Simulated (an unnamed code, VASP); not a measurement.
**Co: VASP beside the unnamed code**

```xyz
2
Lattice="2.4938 0.0000 0.0000 -1.2469 2.1597 0.0000 0.0000 0.0000 4.0331" Properties=species:S:1:pos:R:3 pbc="T T T"
Co    0.0000    1.4398    1.0083
Co    1.2469    0.7199    3.0248
```

Alike in both runs: task relaxation of cell and atoms; functional PBEsol; k mesh 21 × 21 × 10; occupations gaussian, width 0.1 eV; collinear spin.

|  | VASP | unnamed code |
| --- | --- | --- |
| version | VASP 6.6.1 | unnamed code |
| potentials or method | VASP PAW PBE potentials, release 64 (Co) | scalar-relativistic, plane waves, PAW |
| plane-wave cutoff (eV) | 600 | 420 |
| valence electrons in the cell | 18 | 34 |

```csv
,VASP,unnamed code,unnamed code less VASP
"gap on the k mesh at the Fermi level, each at its own relaxed structure (eV)",none,none,-
net moment per atom (μB),1.55,1.56,+0.010
size of the moment on the site where the two differ most (μB),1.56,1.63,+0.069
relaxed volume (Å³/atom),10.32,10.36,+0.045
relaxed length of the cell vector where the two differ most in proportion (Å),3.961,3.968,+0.0072
```

VASP's potentials were made for PBE, not for PBEsol. Site moments also hang on the region over which each program counts them. A gap of «none» marks a metal or a gap that the smearing closes. VASP's potentials hold 18 valence electrons a cell and the unnamed code's 34, so a difference there can come from the potentials and not from the codes.

Cost of the runs:

|  | VASP | unnamed code |
| --- | --- | --- |
| wall time | not given | 64 s |
| run on | 1 core | 1 thread |
| processor | Intel Xeon Platinum 8488C (Sapphire Rapids) | AMD EPYC 9R45 (Zen 5) |
| launch command | `mpirun -np 1 vasp_std > vasp.out` | `dft run input.yaml --threads 1 --pin off --max-ram 2560MiB --backend cpu --events-out ev --progress --plain --runs-dir out` |

Each time is that of a single run on a host shared with other jobs, which can slow it. The unnamed code's time covers its whole relaxation, of 8 steps. The unnamed code was a development build.
